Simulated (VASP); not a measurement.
# BiO4 (P-43m) in VASP: single point with PBE

Aim: the single point of BiO4 with PBE.

All numbers are computed with VASP 6.6.1; they aren't measurements. Logs are shortened: lines on timing, memory, paths and dates and some standing lists are left out, and cuts for length are marked.

### Step 1. The cell of the first run

Symmetry: P-43m, No. 215, cubic system. Conventional cell: a = 4.168 Å, b = 4.168 Å, c = 4.168 Å, α = 90.00°, β = 90.00°, γ = 90.00°. Within 2.7 Å of Bi (site symmetry -43m) lie 4 O at 2.04 Å. O (site symmetry 3m) has 1 Bi at 2.04 Å and 3 O at 2.56 Å within 2.7 Å.

The cell was generated, and may not be a known phase.

### Step 2. Single point, PBE

Contents of INCAR:

```
PREC = Accurate ; ENCUT = 600
EDIFF = 1E-6 ; ISMEAR = 0
SIGMA = 0.2 ; LREAL = False
LASPH = True ; NELM = 120
ALGO = Normal ; ISIF = 2
LWAVE = False ; LCHARG = False
GGA = PE ; NBANDS = 28
GGA_COMPAT = False
```

Contents of KPOINTS:

```
Automatic mesh
0
Gamma
  4 4 4
```

Contents of POSCAR:

```
BiO4
1.0
    4.1683714763      0.0000000000      0.0000000000
    0.0000000000      4.1683714763      0.0000000000
    0.0000000000      0.0000000000      4.1683714763
Bi O
1 4
Direct
    0.0000000000      0.0000000000      0.0000000000
    0.2828807599      0.2828807599      0.2828807599
    0.7171192401      0.7171192401      0.2828807599
    0.2828807599      0.7171192401      0.7171192401
    0.7171192401      0.2828807599      0.7171192401
```

Potentials or basis: VASP PAW PBE potentials, release 64 (Bi_d, O).

On the command line:

```sh
$ cat potpaw_PBE.64/Bi_d/POTCAR potpaw_PBE.64/O/POTCAR > POTCAR
$ mpirun -np 1 vasp_std > vasp.out
```

OUTCAR:

```text
PREC = Accurate
   ENCUT = 600
   EDIFF = 1E-6
   ISMEAR = 0
   LREAL = False
   LASPH = True
   NELM = 120
   ISIF = 2
   GGA = PE

 ion  position               nearest neighbor table
   1  0.000  0.000  0.000-   2 2.04   3 2.04   4 2.04   5 2.04
   2  0.283  0.283  0.283-   1 2.04
   3  0.717  0.717  0.283-   1 2.04
   4  0.283  0.717  0.717-   1 2.04
   5  0.717  0.283  0.717-   1 2.04

  LATTYP: Found a simple cubic cell.
 ALAT       =     4.1683714763

  Lattice vectors:

 A1 = (   4.1683714763,   0.0000000000,   0.0000000000)
 A2 = (   0.0000000000,   4.1683714763,   0.0000000000)
 A3 = (   0.0000000000,   0.0000000000,   4.1683714763)

Analysis of symmetry for initial positions (statically):
=====================================================================
 Subroutine PRICEL returns:
 Original cell was already a primitive cell.

 Routine SETGRP: Setting up the symmetry group for a
 simple cubic supercell.

 Subroutine GETGRP returns: Found 24 space group operations
 (whereof 24 operations were pure point group operations)
 out of a pool of 48 trial point group operations.

The static configuration has the point symmetry T_d .

Analysis of symmetry for dynamics (positions and initial velocities):
=====================================================================
 Subroutine PRICEL returns:
 Original cell was already a primitive cell.

 Routine SETGRP: Setting up the symmetry group for a
 simple cubic supercell.

 Subroutine GETGRP returns: Found 24 space group operations
 (whereof 24 operations were pure point group operations)
 out of a pool of 48 trial point group operations.

The dynamic configuration has the point symmetry T_d .

 Subroutine INISYM returns: Found 24 space group operations
 (whereof 24 operations are pure point group operations),
 and found     1 'primitive' translations

----------------------------------------------------------------------------------------

                                     Primitive cell

  volume of cell :      72.4268

  direct lattice vectors                    reciprocal lattice vectors
     4.168371476  0.000000000  0.000000000     0.239901843  0.000000000  0.000000000
     0.000000000  4.168371476  0.000000000     0.000000000  0.239901843  0.000000000
     0.000000000  0.000000000  4.168371476     0.000000000  0.000000000  0.239901843

  length of vectors
     4.168371476  4.168371476  4.168371476     0.239901843  0.239901843  0.239901843

  position of ions in fractional coordinates (direct lattice)
     0.000000000  0.000000000  0.000000000
     0.282880760  0.282880760  0.282880760
     0.717119240  0.717119240  0.282880760
     0.282880760  0.717119240  0.717119240
     0.717119240  0.282880760  0.717119240

  ion indices of the primitive-cell ions
   primitive index   ion index
                 1           1
                 2           2
                 3           3
                 4           4
                 5           5

----------------------------------------------------------------------------------------

 KPOINTS: Automatic mesh

Automatic generation of k-mesh.
 Grid dimensions read from file:
 generate k-points for:    4    4    4

 Generating k-lattice:

  Cartesian coordinates                     Fractional coordinates (reciprocal lattice)
     0.059975461  0.000000000  0.000000000     0.250000000  0.000000000  0.000000000
     0.000000000  0.059975461  0.000000000     0.000000000  0.250000000  0.000000000
     0.000000000  0.000000000  0.059975461     0.000000000  0.000000000  0.250000000

  Length of vectors
     0.059975461  0.059975461  0.059975461

  Shift w.r.t. Gamma in fractional coordinates (k-lattice)
     0.000000000  0.000000000  0.000000000

 Subroutine IBZKPT returns following result:
 ===========================================

 Found     10 irreducible k-points:

 Following reciprocal coordinates:
            Coordinates               Weight
  0.000000  0.000000  0.000000      1.000000
  0.250000  0.000000  0.000000      6.000000
  0.500000  0.000000  0.000000      3.000000
  0.250000  0.250000  0.000000     12.000000
  0.500000  0.250000  0.000000     12.000000
  0.500000  0.500000  0.000000      3.000000
  0.250000  0.250000  0.250000      8.000000
  0.500000  0.250000  0.250000     12.000000
  0.500000  0.500000  0.250000      6.000000
  0.500000  0.500000  0.500000      1.000000
   k-points           NKPTS =     10   k-points in BZ     NKDIM =     10   number of bands    NBANDS=     28
   number of dos      NEDOS =    301   number of ions     NIONS =      5
   total plane-waves  NPLWV =  46656
   dimension x,y,z NGX =    36 NGY =   36 NGZ =   36
   dimension x,y,z NGXF=    72 NGYF=   72 NGZF=   72
   ions per type =               1   4
   NGX,Y,Z   is equivalent  to a cutoff of  14.36, 14.36, 14.36 a.u.
   NGXF,Y,Z  is equivalent  to a cutoff of  28.72, 28.72, 28.72 a.u.
 SYSTEM =  unknown system
   PREC   = accura    normal or accurate (medium, high low for compatibility)
   ISTART =      0    job   : 0-new  1-cont  2-samecut
   ICHARG =      2    charge: 1-file 2-atom 10-const
   ISPIN  =      1    spin polarized calculation?
   LNONCOLLINEAR =      F non collinear calculations
   LSORBIT =      F    spin-orbit coupling
   LASPH  =      T    aspherical Exc in radial PAW
   ENCUT  =  600.0 eV  44.10 Ry    6.64 a.u.   8.33  8.33  8.33*2*pi/ulx,y,z
   NELM   =    120;   NELMIN=  2; NELMDL= -5     # of ELM steps
   EDIFF  = 0.1E-05   stopping-criterion for ELM
   LREAL  =      F    real-space projection
   EDIFFG = 0.1E-04   stopping-criterion for IOM
   NSW    =      0    number of steps for IOM
   IBRION =     -1    ionic relax: 0-MD 1-quasi-New 2-CG
   NFREE  =      0    steps in history (QN), initial steepest desc. (CG)
   ISIF   =      2    stress and relaxation
   ISYM   =      2    0-nonsym 1-usesym 2-fastsym
   POTIM  = 0.5000    time-step for ionic-motion
   TEBEG  =    0.0;   TEEND  =   0.0 temperature during run
   PSTRESS=    0.0 pullay stress
   NELECT =      39.0000    total number of electrons
   NUPDOWN=      -1.0000    fix difference up-down
   EMIN   =  10.00;   EMAX   =-10.00  energy-range for DOS
   EFERMI =   0.00;   METHOD = LEGACY
   ISMEAR =     0;   SIGMA  =   0.20  broadening in eV -4-tet -1-fermi 0-gaus
   EFERMI_NEDOS =   21; number of points for ismear=-14 and -15
   IALGO  =     38    algorithm
   IMIX   =      4    mixing-type and parameters
     AMIX     =   0.40;   BMIX     =  1.00
     AMIX_MAG =   1.60;   BMIX_MAG =  1.00
  volume/ion in A,a.u.               =      14.49        97.75
  Fermi-wavevector in a.u.,A,eV,Ry     =   1.331874  2.516878 24.135232  1.773890
  Thomas-Fermi vector in A             =   2.460852
   LORBIT       =      0    0 simple, 1 ext, 2 COOP (PROOUT), +10 PAW based schemes
   GGA     = PE    functional components
   LHFCALC =     F    Hartree Fock is set to
   AEXX    =    0.0000 exact exchange contribution
   IVDW    =     0    specifies the selected vdW correction
   LEPSILON=     F    determine dielectric tensor
   LRPA    =     F    only Hartree local field effects (RPA)
 non-spin polarized calculation
 Gauss-broadening in eV      SIGMA  =   0.20
  energy-cutoff  :      600.00
  volume of cell :       72.43
 maximum number of plane-waves:      2469
 NGX is ok and might be reduce to    36

 number of electron      38.9999989 magnetization

 Free energy of the ion-electron system (eV)
  ---------------------------------------------------
  ext. energy  EPLUGINS =         0.00000000
  ---------------------------------------------------
  free energy    TOTEN  =       -20.20704162 eV

  energy without entropy =      -20.02568919  energy(sigma->0) =      -20.11636540

 E-fermi :   1.4587     XC(G=0):  -9.9883

 val. band max:        1.4070599555   @ k =   0.5000   0.5000   0.2500
 cond. band min:       1.5170767770   @ k =   0.5000   0.2500   0.2500
 fundamental gap:      0.1100168216
 Fermi energy:         1.4587463615

 k-point     1 :       0.0000    0.0000    0.0000
  band No.  band energies     occupation
      1     -20.4324      2.00000
      2     -20.4324      2.00000
      3     -20.4324      2.00000
      4     -20.1001      2.00000
      5     -20.1001      2.00000
      6     -16.4795      2.00000
[... 20 lines left out ...]
     27      14.4715      0.00000
     28      14.4715      0.00000

 k-point     2 :       0.2500    0.0000    0.0000
  band No.  band energies     occupation
      1     -20.4407      2.00000
      2     -20.4407      2.00000
      3     -20.4376      2.00000
      4     -20.0996      2.00000
      5     -20.0890      2.00000
      6     -16.2327      2.00000
[... 20 lines left out ...]
     27      14.5198      0.00000
     28      15.2365      0.00000

 k-point     3 :       0.5000    0.0000    0.0000
  band No.  band energies     occupation
      1     -20.4490      2.00000
      2     -20.4490      2.00000
      3     -20.4425      2.00000
      4     -20.0990      2.00000
      5     -20.0782      2.00000
      6     -15.8285      2.00000
[... 20 lines left out ...]
     27      14.5657      0.00000
     28      16.0000      0.00000

 k-point     4 :       0.2500    0.2500    0.0000
  band No.  band energies     occupation
      1     -20.4540      2.00000
      2     -20.4442      2.00000
      3     -20.4416      2.00000
      4     -20.0939      2.00000
      5     -20.0828      2.00000
      6     -16.0163      2.00000
[... 144 lines left out ...]
     27      14.8068      0.00000
     28      15.9694      0.00000

 k-point     9 :       0.5000    0.5000    0.2500
  band No.  band energies     occupation
      1     -20.4748      2.00000
      2     -20.4608      2.00000
      3     -20.4608      2.00000
      4     -20.0763      2.00000
      5     -20.0649      2.00000
      6     -15.5323      2.00000
[... 20 lines left out ...]
     27      15.3617      0.00000
     28      15.3617      0.00000

 k-point    10 :       0.5000    0.5000    0.5000
  band No.  band energies     occupation
      1     -20.4709      2.00000
      2     -20.4709      2.00000
      3     -20.4709      2.00000
      4     -20.0646      2.00000
      5     -20.0646      2.00000
      6     -15.5613      2.00000
[... 20 lines left out ...]
     27      14.7752      0.00000
     28      14.7752      0.00000

------------------------ aborting loop because EDIFF is reached ----------------------------------------

  FORCE on cell =-STRESS in cart. coord.  units (eV):
  Direction    XX          YY          ZZ          XY          YZ          ZX
  --------------------------------------------------------------------------------------
  -------------------------------------------------------------------------------------
  Total       -0.1725706     -0.1725706     -0.1725706      0.0000000      0.0000000      0.0000000
  in kB       -3.8174919     -3.8174919     -3.8174919      0.0000000      0.0000000      0.0000000
  external PRESSURE =      -3.8174919 kB  Pullay stress =       0.0000000 kB

 VOLUME and BASIS-vectors are now :
 -----------------------------------------------------------------------------
  energy-cutoff  :      600.00
  volume of cell :       72.43
      direct lattice vectors                 reciprocal lattice vectors
     4.168371476  0.000000000  0.000000000     0.239901843  0.000000000  0.000000000
     0.000000000  4.168371476  0.000000000     0.000000000  0.239901843  0.000000000
     0.000000000  0.000000000  4.168371476     0.000000000  0.000000000  0.239901843

 POSITION                                       TOTAL-FORCE (eV/Angst)
 -----------------------------------------------------------------------------------
      0.00000      0.00000      0.00000         0.000000     -0.000000      0.000000
      1.17915      1.17915      1.17915         0.082692      0.082692      0.082692
      2.98922      2.98922      1.17915        -0.082692     -0.082692      0.082692
      1.17915      2.98922      2.98922         0.082692     -0.082692     -0.082692
      2.98922      1.17915      2.98922        -0.082692      0.082692     -0.082692
 -----------------------------------------------------------------------------------
    total drift:                               -0.000000     -0.000000      0.000000

  FREE ENERGIE OF THE ION-ELECTRON SYSTEM (eV)
  ---------------------------------------------------
  free  energy   TOTEN  =       -20.2070416174 eV

  energy  without entropy=      -20.0256891877  energy(sigma->0) =      -20.11636540
```

Run time: 23 s. Hardware: 1 thread of Intel Xeon 8481C, shared host; peak memory 0.2 GiB.

Results:

```yaml
Free_energy: -20.2070 eV
Pressure: -0.4 GPa
Largest_force: 0.143 eV/Å
Band_gap_on_the_k_mesh: zero (an odd number of electrons rules out a gap without spin polarisation)
```

Forces on the atoms (eV/Å):
```
Bi   0.000  0.000  0.000
O    0.083  0.083  0.083
O   -0.083 -0.083  0.083
O    0.083 -0.083 -0.083
O   -0.083  0.083 -0.083
```

Caveat: the k points lie up to 0.38 Å⁻¹ apart, too coarse for converged energies and pressures of a metal; spin-orbit coupling is left out, which moves the levels of the heavy elements; an odd number of electrons without spin polarisation forces a metal; a magnetic or distorted state may lie lower.

The gap in the log of VASP goes by the Fermi energy; the results here count the filled bands.